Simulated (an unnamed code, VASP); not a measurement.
# One calculation of RuS2, two programs

The input INCAR:

```
SYSTEM = RuS2
PREC     = Accurate       ! precision mode
ENCUT    = 520            ! plane-wave cutoff, eV
EDIFF    = 1E-6           ! SCF threshold, eV
ISMEAR   = -1             ! smearing method
SIGMA    = 0.05           ! smearing width, eV
LREAL    = .FALSE.        ! projectors in reciprocal space
LASPH    = .TRUE.         ! aspherical terms in the spheres
NELM     = 100            ! most SCF steps
ALGO     = Normal         ! electronic algorithm
ISIF     = 2              ! what is computed and relaxed
LWAVE    = .FALSE.        ! write WAVECAR
LCHARG   = .TRUE.         ! write CHGCAR
GGA      = PE             ! functional
LELF     = .TRUE.         ! ELF
LVHAR    = .TRUE.       
NBANDS   = 64             ! bands
```

KPOINTS

```
Automatic mesh
0
G
  5 5 5
  0 0 0
```

The input POSCAR:

```
RuS2
1.0
    5.4960658216      0.0000000000      0.0000000000
    0.0000000000      5.4960658216      0.0000000000
    0.0000000000      0.0000000000      5.4960658216
Ru S
4 8
Direct
    0.0000000000      0.5000000000      0.5000000000
    0.5000000000      0.5000000000      0.0000000000
    0.5000000000      0.0000000000      0.5000000000
    0.0000000000      0.0000000000      0.0000000000
    0.3883100000      0.1116900000      0.8883100000
    0.1116900000      0.8883100000      0.3883100000
    0.8883100000      0.3883100000      0.1116900000
    0.6116900000      0.6116900000      0.6116900000
    0.6116900000      0.8883100000      0.1116900000
    0.8883100000      0.1116900000      0.6116900000
    0.1116900000      0.6116900000      0.8883100000
    0.3883100000      0.3883100000      0.3883100000
```

Contents of input.yaml:

```yaml
crystal:
  lattice:
    - [5.4960658216, 0.0, 0.0]
    - [0.0, 5.4960658216, 0.0]
    - [0.0, 0.0, 5.4960658216]
  atoms:
    - { symbol: Ru, position: [0.0, 0.5, 0.5] }
    - { symbol: Ru, position: [0.5, 0.5, 0.0] }
    - { symbol: Ru, position: [0.5, 0.0, 0.5] }
    - { symbol: Ru, position: [0.0, 0.0, 0.0] }
    - { symbol: S, position: [0.38831, 0.11169, 0.88831] }
    - { symbol: S, position: [0.11169, 0.88831, 0.38831] }
    - { symbol: S, position: [0.88831, 0.38831, 0.11169] }
    - { symbol: S, position: [0.61169, 0.61169, 0.61169] }
    - { symbol: S, position: [0.61169, 0.88831, 0.11169] }
    - { symbol: S, position: [0.88831, 0.11169, 0.61169] }
    - { symbol: S, position: [0.11169, 0.61169, 0.88831] }
    - { symbol: S, position: [0.38831, 0.38831, 0.38831] }
kpoints:
  mp_grid: { grid: [5, 5, 5] }
scf:
  occupations: { method: fermi_dirac, width: 0.05 }
hamiltonian:
  xc: pbe
  pseudopotentials: { kind: all_electron, lapw: { basis_error: 0.001 } }
output:
  forces: true
  stress: true
  eigenvalues: true
```

Change from the starting cell: volume scaled by 0.94.

Alike in both runs: task single point; functional PBE; k mesh 5 × 5 × 5; occupations fermi-dirac, width 0.05 eV; no spin polarisation.

|  | VASP | unnamed code |
| --- | --- | --- |
| version | VASP 6.6.1 | unnamed code |
| potentials or method | VASP PAW PBE potentials, release 64 (Ru_pv, S), cutoff 520 eV | all-electron LAPW, scalar-relativistic |

|  | VASP | unnamed code | unnamed code less VASP |
| --- | --- | --- | --- |
| gap on the k mesh at the Fermi level (eV) | 0.72 | 0.72 | +0.005 |
| least direct gap on the mesh (eV) | 0.97 | 0.98 | +0.005 |
| pressure (GPa) | 17.0 | 17.5 | +0.45 |
| rms of the force components (eV/Å) | 0.104 | 0.132 | +0.0276 |

Atom by atom the forces differ by 0.028 eV/Å (rms over components). The unnamed code ran all-electron here, and VASP with PAW potentials.

How long it took:

|  | VASP | unnamed code |
| --- | --- | --- |
| wall time | not given | 15 s |
| run on | 1 core | 8 threads |
| processor | AMD EPYC 9R45 (Zen 5) | Intel Xeon Platinum 8259CL (Skylake/Cascade Lake) |
| launch command | `mpirun -np 1 vasp_std > vasp.out` | `dft run input.yaml --threads 8 --pin off --max-ram 24576MiB --backend cpu --events-out ev --progress --plain --runs-dir out` |

Each time is that of a single run on a shared host, so it is rough. A run may also have computed things that aren't shown. The unnamed code was a development build.
